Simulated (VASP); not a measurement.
The system is MnSi.

```xyz
2
Lattice="3.0722 0.0000 0.0000 0.0000 3.0722 0.0000 0.0000 0.0000 3.0722" Properties=species:S:1:pos:R:3 pbc="T T T"
Mn    0.0000    0.0000    0.0000
Si    1.5361    1.5361    1.5361
```

- Program: VASP 6.6.1
- Task: relaxation of cell and atoms
- Functional: HF
- Potentials or basis: VASP PAW PBE potentials, release 64 (Mn_pv, Si)
- Cutoff: 600 eV
- k mesh: 5 × 5 × 5
- Occupations: fermi-dirac, width 0.05 eV
- Spin: collinear spin, ferromagnetic start
- Starting moments: [4.0, 0.0] μB

At the start: pressure 36.3 GPa; volume 14.50 Å³/atom.

Task: Where does the relaxation end?

Result: Over 4 steps the energy falls by 571.0 meV/atom and the volume is 21.39 Å³/atom (+47.5 %); space group Pm-3m (No. 221, to 0.1 Å) before and after; moment 4.01 μB per cell.

Step by step:
| step | energy change (eV) | largest force (eV/Å) | pressure (GPa) | volume (Å³) |
| --- | --- | --- | --- | --- |
| 1 | 0.0000 | 0.0000 | 36.28 | 29.00 |
| 2 | -1.1234 | 0.0000 | -2.40 | 45.07 |
| 3 | -1.1409 | 0.0000 | 0.62 | 42.23 |
| 4 | -1.1419 | 0.0000 | -0.03 | 42.77 |

Final structure:
```
CELL_PARAMETERS angstrom
3.49727 0.00000 0.00000
0.00000 3.49727 0.00000
0.00000 0.00000 3.49727
ATOMIC_POSITIONS crystal
Mn 0.00000 0.00000 0.00000
Si 0.50000 0.50000 0.50000
```

Caveat: the k points lie up to 0.36 Å⁻¹ apart in the final cell; the volume moved by over 15 % at a fixed basis, so the end points are rough; the PAW data sets were made with another functional, which shifts forces and pressure a little.

Timing: the HF cell relaxation behind this (2 atoms in its input) took 67 min on 4 MPI ranks of virtual AMD Turin. Launch command: `mpirun -np 4 vasp_std > vasp.out`. The host was shared with other jobs, which can slow a run.
